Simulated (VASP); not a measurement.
# ScTiN2 (P4/mmm) in VASP: further runs

The runs below take ScTiN2 through single point, relaxation of cell and atoms, with PBE.

All numbers are computed with VASP 6.6.1; they aren't measurements. Logs are shortened: lines on timing, memory, paths and dates and some standing lists are left out, and cuts for length are marked.

## (1) The cell of the first run

It takes space group P4/mmm (No. 123, tetragonal). Conventional cell: a = 3.926 Å, b = 3.926 Å, c = 3.034 Å, α = 90.00°, β = 90.00°, γ = 90.00°. Within 3.3 Å of Sc (site symmetry 4/mmm) lie 8 N at 2.48 Å and 2 Sc at 3.03 Å and 8 Ti at 3.16 Å. Ti (site symmetry 4/mmm) has 4 N at 1.96 Å within 2.6 Å. Within 2.6 Å of N (site symmetry mmm) lie 2 Ti at 1.96 Å and 4 Sc at 2.48 Å.

The cell was generated, and may not be a known phase.

## (2) Single point, PBE, collinear spin

INCAR

```
SYSTEM = ScTiN2
PREC     = Accurate       ! precision mode
ENCUT    = 600            ! plane-wave cutoff, eV
EDIFF    = 1E-6           ! SCF threshold, eV
ISMEAR   = 0              ! smearing method
SIGMA    = 0.1            ! smearing width, eV
LREAL    = .FALSE.        ! projectors in reciprocal space
LASPH    = .TRUE.         ! aspherical terms in the spheres
NELM     = 200            ! most SCF steps
ALGO     = Normal         ! electronic algorithm
ISIF     = 2              ! what is computed and relaxed
LWAVE    = .FALSE.        ! write WAVECAR
LCHARG   = .FALSE.        ! write CHGCAR
ISPIN    = 2              ! spin polarisation
MAGMOM   = 0 1 0 0        ! initial moments
LORBIT   = 11             ! projections on sites
LMAXMIX  = 4              ! l up to which the mixer works
GGA      = PE             ! functional
NBANDS   = 28             ! bands
GGA_COMPAT= .FALSE.
```

KPOINTS

```
regular mesh
0
G
  4 4 6
  0 0 0
```

POSCAR

```
ScTiN2
1.0
    3.9261587233      0.0000000000      0.0000000000
    0.0000000000      3.9261587233      0.0000000000
    0.0000000000      0.0000000000      3.0344601305
Sc Ti N
1 1 2
Direct
    0.5000000000      0.5000000000      0.5000000000
    0.0000000000      0.0000000000      0.0000000000
    0.5000000000      0.0000000000      0.0000000000
    0.0000000000      0.5000000000      0.0000000000
```

Potentials or basis: VASP PAW PBE potentials, release 64 (Sc_sv, Ti_sv, N).

Started as:

```sh
> cat potpaw_PBE.64/Sc_sv/POTCAR potpaw_PBE.64/Ti_sv/POTCAR potpaw_PBE.64/N/POTCAR > POTCAR
> mpirun -np 1 vasp_std > vasp.out
```

OUTCAR:

```text
SYSTEM = ScTiN2
   PREC = Accurate
   ENCUT = 600
   EDIFF = 1E-6
   ISMEAR = 0
   LREAL = .FALSE.
   LASPH = .TRUE.
   NELM = 200
   ISIF = 2
   ISPIN = 2
   LORBIT = 11
   GGA = PE

 ion  position               nearest neighbor table
   1  0.500  0.500  0.500-   3 2.48   4 2.48   3 2.48   4 2.48   3 2.48   3 2.48   4 2.48   4 2.48
                             2 3.16   2 3.16   2 3.16   2 3.16   2 3.16   2 3.16   2 3.16   2 3.16
   2  0.000  0.000  0.000-   3 1.96   4 1.96   4 1.96   3 1.96   1 3.16   1 3.16   1 3.16   1 3.16
                             1 3.16   1 3.16   1 3.16   1 3.16
   3  0.500  0.000  0.000-   2 1.96   2 1.96   1 2.48   1 2.48   1 2.48   1 2.48
   4  0.000  0.500  0.000-   2 1.96   2 1.96   1 2.48   1 2.48   1 2.48   1 2.48

  LATTYP: Found a simple tetragonal cell.
 ALAT       =     3.9261587233
 C/A-ratio  =     0.7728826938

  Lattice vectors:

 A1 = (   3.9261587233,   0.0000000000,   0.0000000000)
 A2 = (   0.0000000000,   3.9261587233,   0.0000000000)
 A3 = (   0.0000000000,   0.0000000000,   3.0344601305)

Analysis of symmetry for initial positions (statically):
=====================================================================
 Subroutine PRICEL returns:
 Original cell was already a primitive cell.

 Routine SETGRP: Setting up the symmetry group for a
 simple tetragonal supercell.

 Subroutine GETGRP returns: Found 16 space group operations
 (whereof 16 operations were pure point group operations)
 out of a pool of 16 trial point group operations.

The static configuration has the point symmetry D_4h.

Analysis of symmetry for dynamics (positions and initial velocities):
=====================================================================
 Subroutine PRICEL returns:
 Original cell was already a primitive cell.

 Routine SETGRP: Setting up the symmetry group for a
 simple tetragonal supercell.

 Subroutine GETGRP returns: Found 16 space group operations
 (whereof 16 operations were pure point group operations)
 out of a pool of 16 trial point group operations.

The dynamic configuration has the point symmetry D_4h.

Analysis of structural, dynamic, and magnetic symmetry:
=====================================================================
 Subroutine PRICEL returns:
 Original cell was already a primitive cell.

 Routine SETGRP: Setting up the symmetry group for a
 simple tetragonal supercell.

 Subroutine GETGRP returns: Found 16 space group operations
 (whereof 16 operations were pure point group operations)
 out of a pool of 16 trial point group operations.

The overall configuration has the point symmetry D_4h.

 Subroutine INISYM returns: Found 16 space group operations
 (whereof 16 operations are pure point group operations),
 and found     1 'primitive' translations

----------------------------------------------------------------------------------------

                                     Primitive cell

  volume of cell :      46.7754

  direct lattice vectors                    reciprocal lattice vectors
     3.926158723  0.000000000  0.000000000     0.254701878  0.000000000  0.000000000
     0.000000000  3.926158723  0.000000000     0.000000000  0.254701878  0.000000000
     0.000000000  0.000000000  3.034460130     0.000000000  0.000000000  0.329547912

  length of vectors
     3.926158723  3.926158723  3.034460130     0.254701878  0.254701878  0.329547912

  position of ions in fractional coordinates (direct lattice)
     0.500000000  0.500000000  0.500000000
     0.000000000  0.000000000  0.000000000
     0.500000000  0.000000000  0.000000000
     0.000000000  0.500000000  0.000000000

  ion indices of the primitive-cell ions
   primitive index   ion index
                 1           1
                 2           2
                 3           3
                 4           4

----------------------------------------------------------------------------------------

 KPOINTS: regular mesh

Automatic generation of k-mesh.
 Grid dimensions read from file:
 generate k-points for:    4    4    6

 Generating k-lattice:

  Cartesian coordinates                     Fractional coordinates (reciprocal lattice)
     0.063675469  0.000000000  0.000000000     0.250000000  0.000000000  0.000000000
     0.000000000  0.063675469  0.000000000     0.000000000  0.250000000  0.000000000
     0.000000000  0.000000000  0.054924652     0.000000000  0.000000000  0.166666667

  Length of vectors
     0.063675469  0.063675469  0.054924652

  Shift w.r.t. Gamma in fractional coordinates (k-lattice)
     0.000000000  0.000000000  0.000000000

 Subroutine IBZKPT returns following result:
 ===========================================

 Found     24 irreducible k-points:

 Following reciprocal coordinates:
            Coordinates               Weight
  0.000000  0.000000  0.000000      1.000000
  0.250000  0.000000  0.000000      4.000000
  0.500000  0.000000  0.000000      2.000000
  0.250000  0.250000  0.000000      4.000000
  0.500000  0.250000  0.000000      4.000000
  0.500000  0.500000  0.000000      1.000000
[... 16 lines left out ...]
  0.500000  0.250000  0.500000      4.000000
  0.500000  0.500000  0.500000      1.000000
   k-points           NKPTS =     24   k-points in BZ     NKDIM =     24   number of bands    NBANDS=     28
   number of dos      NEDOS =    301   number of ions     NIONS =      4
   total plane-waves  NPLWV =  24576
   dimension x,y,z NGX =    32 NGY =   32 NGZ =   24
   dimension x,y,z NGXF=    64 NGYF=   64 NGZF=   48
   ions per type =               1   1   2
   NGX,Y,Z   is equivalent  to a cutoff of  13.55, 13.55, 13.15 a.u.
   NGXF,Y,Z  is equivalent  to a cutoff of  27.10, 27.10, 26.30 a.u.
 SYSTEM =  ScTiN2
   PREC   = accura    normal or accurate (medium, high low for compatibility)
   ISTART =      0    job   : 0-new  1-cont  2-samecut
   ICHARG =      2    charge: 1-file 2-atom 10-const
   ISPIN  =      2    spin polarized calculation?
   LNONCOLLINEAR =      F non collinear calculations
   LSORBIT =      F    spin-orbit coupling
   LASPH  =      T    aspherical Exc in radial PAW
   ENCUT  =  600.0 eV  44.10 Ry    6.64 a.u.   7.84  7.84  6.06*2*pi/ulx,y,z
   NELM   =    200;   NELMIN=  2; NELMDL= -5     # of ELM steps
   EDIFF  = 0.1E-05   stopping-criterion for ELM
   LREAL  =      F    real-space projection
   EDIFFG = 0.1E-04   stopping-criterion for IOM
   NSW    =      0    number of steps for IOM
   IBRION =     -1    ionic relax: 0-MD 1-quasi-New 2-CG
   NFREE  =      0    steps in history (QN), initial steepest desc. (CG)
   ISIF   =      2    stress and relaxation
   ISYM   =      2    0-nonsym 1-usesym 2-fastsym
   POTIM  = 0.5000    time-step for ionic-motion
   TEBEG  =    0.0;   TEEND  =   0.0 temperature during run
   PSTRESS=    0.0 pullay stress
   NELECT =      33.0000    total number of electrons
   NUPDOWN=      -1.0000    fix difference up-down
   EMIN   =  10.00;   EMAX   =-10.00  energy-range for DOS
   EFERMI =   0.00;   METHOD = LEGACY
   ISMEAR =     0;   SIGMA  =   0.10  broadening in eV -4-tet -1-fermi 0-gaus
   EFERMI_NEDOS =   21; number of points for ismear=-14 and -15
   IALGO  =     38    algorithm
   IMIX   =      4    mixing-type and parameters
     AMIX     =   0.40;   BMIX     =  1.00
     AMIX_MAG =   1.60;   BMIX_MAG =  1.00
  volume/ion in A,a.u.               =      11.69        78.91
  Fermi-wavevector in a.u.,A,eV,Ry     =   1.457383  2.754055 28.898310  2.123966
  Thomas-Fermi vector in A             =   2.574191
   LORBIT       =     11    0 simple, 1 ext, 2 COOP (PROOUT), +10 PAW based schemes
   GGA     = PE    functional components
   LHFCALC =     F    Hartree Fock is set to
   AEXX    =    0.0000 exact exchange contribution
   IVDW    =     0    specifies the selected vdW correction
   LEPSILON=     F    determine dielectric tensor
   LRPA    =     F    only Hartree local field effects (RPA)
 spin polarized calculation
 Gauss-broadening in eV      SIGMA  =   0.10
  energy-cutoff  :      600.00
  volume of cell :       46.78
 maximum number of plane-waves:      1580
 NGX is ok and might be reduce to    32
   NGX = 15   NGY = 15   NGZ = 13

 number of electron      32.9999998 magnetization       0.1718543

 Free energy of the ion-electron system (eV)
  ---------------------------------------------------
  ext. energy  EPLUGINS =         0.00000000
  ---------------------------------------------------
  free energy    TOTEN  =       -35.50317665 eV

  energy without entropy =      -35.49135743  energy(sigma->0) =      -35.49726704

 E-fermi :   6.9024     XC(G=0): -11.8113

 val. band max:        6.8987572847   @ k =   0.0000   0.0000   0.0000
 cond. band min:       6.9159004582   @ k =   0.0000   0.0000   0.0000
 fundamental gap:      0.0171431735
 Fermi energy:         6.9024007288

 spin component 1

 k-point     1 :       0.0000    0.0000    0.0000
  band No.  band energies     occupation
      1     -49.6842      1.00000
      2     -42.7375      1.00000
      3     -25.9953      1.00000
      4     -25.9953      1.00000
      5     -25.8891      1.00000
      6     -21.2911      1.00000
[... 20 lines left out ...]
     27      13.2275      0.00000
[... 690 lines left out ...]
      5     -26.0081      1.00000
      6     -21.6231      1.00000
[... 20 lines left out ...]
     27      14.5624      0.00000
     28      16.1599      0.00000
 Fermi energy:         6.9024007288

 spin component 2

 k-point     1 :       0.0000    0.0000    0.0000
  band No.  band energies     occupation
      1     -49.6124      1.00000
      2     -42.7029      1.00000
      3     -25.9394      1.00000
      4     -25.9394      1.00000
      5     -25.7850      1.00000
      6     -21.2421      1.00000
[... 20 lines left out ...]
     27      13.2974      0.00000
[... 691 lines left out ...]
      6     -21.6126      1.00000
[... 20 lines left out ...]
     27      14.6223      0.00000
     28      16.1840      0.00000

------------------------ aborting loop because EDIFF is reached ----------------------------------------

  FORCE on cell =-STRESS in cart. coord.  units (eV):
  Direction    XX          YY          ZZ          XY          YZ          ZX
  --------------------------------------------------------------------------------------
  -------------------------------------------------------------------------------------
  Total        0.2096105      0.2096105      0.0184797      0.0000000     -0.0000000      0.0000000
  in kB        7.1797039      7.1797039      0.6329779      0.0000000     -0.0000000      0.0000000
  external PRESSURE =       4.9974619 kB  Pullay stress =       0.0000000 kB

 VOLUME and BASIS-vectors are now :
 -----------------------------------------------------------------------------
  energy-cutoff  :      600.00
  volume of cell :       46.78
      direct lattice vectors                 reciprocal lattice vectors
     3.926158723  0.000000000  0.000000000     0.254701878  0.000000000  0.000000000
     0.000000000  3.926158723  0.000000000     0.000000000  0.254701878  0.000000000
     0.000000000  0.000000000  3.034460130     0.000000000  0.000000000  0.329547912

 POSITION                                       TOTAL-FORCE (eV/Angst)
 -----------------------------------------------------------------------------------
      1.96308      1.96308      1.51723         0.000000      0.000000      0.000000
      0.00000      0.00000      0.00000         0.000000      0.000000      0.000000
      1.96308      0.00000      0.00000         0.000000      0.000000      0.000000
      0.00000      1.96308      0.00000         0.000000      0.000000      0.000000
 -----------------------------------------------------------------------------------
    total drift:                                0.000000      0.000000     -0.000000

  FREE ENERGIE OF THE ION-ELECTRON SYSTEM (eV)
  ---------------------------------------------------
  free  energy   TOTEN  =       -35.5031766494 eV

  energy  without entropy=      -35.4913574284  energy(sigma->0) =      -35.49726704

 total charge

# of ion       s       p       d       tot
------------------------------------------
    1        2.161   6.145   0.986   9.292
    2        2.237   6.291   1.962  10.490
    3        1.265   2.432   0.000   3.696
    4        1.265   2.432   0.000   3.696
--------------------------------------------------
tot          6.927  17.300   2.948  27.175

 magnetization (x)

# of ion       s       p       d       tot
------------------------------------------
    1        0.000   0.001   0.041   0.043
    2        0.003   0.007   0.072   0.082
    3       -0.000  -0.009   0.000  -0.009
    4       -0.000  -0.009   0.000  -0.009
--------------------------------------------------
tot          0.002  -0.009   0.114   0.107
```

Run time: 88 s. Hardware: 1 thread of Oxide Virtual Turin-like, shared host; peak memory 0.19 GiB.

What came out:

- Free energy: -35.5032 eV
- Pressure: 0.5 GPa
- Net moment: 0.17 μB per cell
- Site moments: Sc +0.04; Ti +0.08; N -0.01 μB
- Valence electrons inside the program's atomic spheres: Sc 9.29; Ti 10.49; N 3.70

Levels at points of the mesh, in eV from the Fermi level:
Spin up:
| k point | band 15 | band 16 | band 17 | band 18 | band 19 | band 20 |
| --- | --- | --- | --- | --- | --- | --- |
| (0.00, 0.00, 0.00) | -0.19 | -0.19 | 0.01 | 0.02 | 0.71 | 1.69 |
| (0.50, 0.00, 0.00) | -1.61 | -1.42 | -1.15 | 1.16 | 2.14 | 2.94 |
| (0.50, 0.50, 0.00) | -2.26 | -1.21 | -0.89 | 1.32 | 3.56 | 3.56 |
| (0.00, 0.00, 0.50) | -0.14 | -0.14 | 0.26 | 0.26 | 1.38 | 2.45 |
| (0.50, 0.00, 0.50) | -1.98 | -1.05 | -0.54 | 2.21 | 2.71 | 3.24 |
| (0.50, 0.50, 0.50) | -3.91 | 0.13 | 0.45 | 2.75 | 2.75 | 2.92 |
Spin down:
```csv
k point,band 13,band 14,band 15,band 16,band 17,band 18,band 19,band 20
"(0.00, 0.00, 0.00)",-1.68,-0.98,-0.20,-0.20,0.00,0.10,0.76,1.75
"(0.50, 0.00, 0.00)",-3.25,-2.17,-1.60,-1.42,-0.94,1.19,2.22,2.97
"(0.50, 0.50, 0.00)",-4.10,-2.25,-2.25,-1.02,-0.89,1.35,3.62,3.62
"(0.00, 0.00, 0.50)",-3.95,-3.52,-0.15,-0.15,0.37,0.37,1.43,2.58
"(0.50, 0.00, 0.50)",-4.23,-3.57,-1.99,-1.05,-0.42,2.26,2.76,3.28
"(0.50, 0.50, 0.50)",-4.32,-4.32,-3.90,0.31,0.43,2.77,2.77,2.93
```

Caveat: the k points lie up to 0.40 Å⁻¹ apart; a moment this small can come from the mesh or the smearing.

## (3) Single point, PBE

This run uses another cell than the first one, of 11.72 Å³/atom.

INCAR

```
SYSTEM = ScTiN2
PREC = Accurate
ENCUT = 600
EDIFF = 1E-6
ISMEAR = 0
SIGMA = 0.1
LREAL = .FALSE.
LASPH = .TRUE.
NELM = 120
ALGO = Normal
ISIF = 2
LWAVE = .FALSE.
LCHARG = .TRUE.
GGA = PE
LELF = .TRUE.
LVHAR = .TRUE.
NBANDS = 24
GGA_COMPAT = .FALSE.
```

KPOINTS

```
regular mesh
0
G
  12 12 16
  0 0 0
```

POSCAR

```
ScTiN2
1.0
    3.9259632572      0.0000000000      0.0000000000
    0.0000000000      3.9259632572      0.0000000000
    0.0000000000      0.0000000000      3.0425743368
Sc Ti N
1 1 2
Direct
    0.5000000000      0.5000000000      0.5000000000
    0.0000000000      0.0000000000      0.0000000000
    0.5000000000      0.0000000000      0.0000000000
    0.0000000000      0.5000000000      0.0000000000
```

Potentials or basis: VASP PAW PBE potentials, release 64 (Sc_sv, Ti_sv, N).

Started as:

```sh
> cat potpaw_PBE.64/Sc_sv/POTCAR potpaw_PBE.64/Ti_sv/POTCAR potpaw_PBE.64/N/POTCAR > POTCAR
> mpirun -np 1 vasp_std > vasp.out
```

Wall time 6.1 min (1 thread of Oxide Virtual Turin-like, shared host); peak memory 0.42 GiB.

The run converged. Its results:

- Free energy: -35.5243 eV
- Pressure: 0.3 GPa
- Band gap on the k mesh: zero (an odd number of electrons rules out a gap without spin polarisation)

Stress tensor (GPa, compression positive):
```
0.38 0.00 0.00
0.00 0.38 0.00
0.00 0.00 0.11
```

Levels at points of the mesh, in eV from the Fermi level:
| k point | band 13 | band 14 | band 15 | band 16 | band 17 | band 18 | band 19 | band 20 | band 21 | band 22 |
| --- | --- | --- | --- | --- | --- | --- | --- | --- | --- | --- |
| (0.00, 0.00, 0.00) | -1.74 | -0.93 | -0.13 | -0.13 | 0.06 | 0.11 | 0.78 | 1.74 | 1.74 | 2.54 |
| (0.50, 0.00, 0.00) | -3.19 | -2.12 | -1.57 | -1.38 | -1.01 | 1.22 | 2.20 | 2.96 | 3.02 | 3.32 |
| (0.50, 0.50, 0.00) | -4.05 | -2.22 | -2.22 | -1.08 | -0.82 | 1.38 | 3.61 | 3.61 | 4.00 | 4.60 |
| (0.00, 0.00, 0.50) | -3.88 | -3.45 | -0.08 | -0.08 | 0.36 | 0.36 | 1.45 | 2.52 | 3.65 | 4.12 |
| (0.50, 0.00, 0.50) | -4.16 | -3.52 | -1.92 | -0.99 | -0.44 | 2.26 | 2.76 | 3.30 | 3.76 | 3.94 |
| (0.50, 0.50, 0.50) | -4.28 | -4.28 | -3.86 | 0.24 | 0.52 | 2.79 | 2.79 | 2.93 | 3.39 | 3.47 |

Caveat: an odd number of electrons without spin polarisation forces a metal; a magnetic or distorted state may lie lower.

(Continued in part 2 of 2.)
